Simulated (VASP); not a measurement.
Crystal: Ga.

```xyz
1
Lattice="2.7660 0.0000 0.0000 0.0000 2.7660 0.0000 0.0000 0.0000 2.7660" Properties=species:S:1:pos:R:3 pbc="T T T"
Ga    0.0000    0.0000    0.0000
```

This isn't the form of Ga at room conditions, which is orthorhombic.

- Program: VASP 6.6.1
- Task: relaxation of cell and atoms
- Functional: PBE
- Potentials or basis: VASP PAW PBE potentials, release 64 (Ga_d)
- Cutoff: 500 eV
- k mesh: 11 × 11 × 11
- Occupations: fermi-dirac, width 0.1 eV
- Spin: no spin polarisation

At the start: pressure -1.7 GPa; volume 21.16 Å³/atom.

**Question.** Where does the relaxation end?

**Answer.** Over 4 steps the energy falls by 5.3 meV/atom and the volume is 20.22 Å³/atom (-4.4 %); space group Pm-3m (No. 221, to 0.1 Å) before and after.

Step by step:
```csv
step,energy change (eV),largest force (eV/Å),pressure (GPa),volume (Å³)
1,0.0000,0.0000,-1.74,21.16
2,-0.0049,0.0000,-0.54,20.47
3,-0.0052,0.0000,0.15,20.15
4,-0.0053,0.0000,-0.05,20.22
```

Final structure:
```
Ga
1.0
     2.72441    0.00000    0.00000
     0.00000    2.72441    0.00000
     0.00000    0.00000    2.72441
Ga
1
Direct
  0.00000 0.00000 0.00000
```

Cost: the PBE cell relaxation behind this took 18 s on one MPI rank of Intel Xeon 8481C. Launch command: `mpirun -np 1 vasp_std > vasp.out`. The host was shared, so the time is rough.
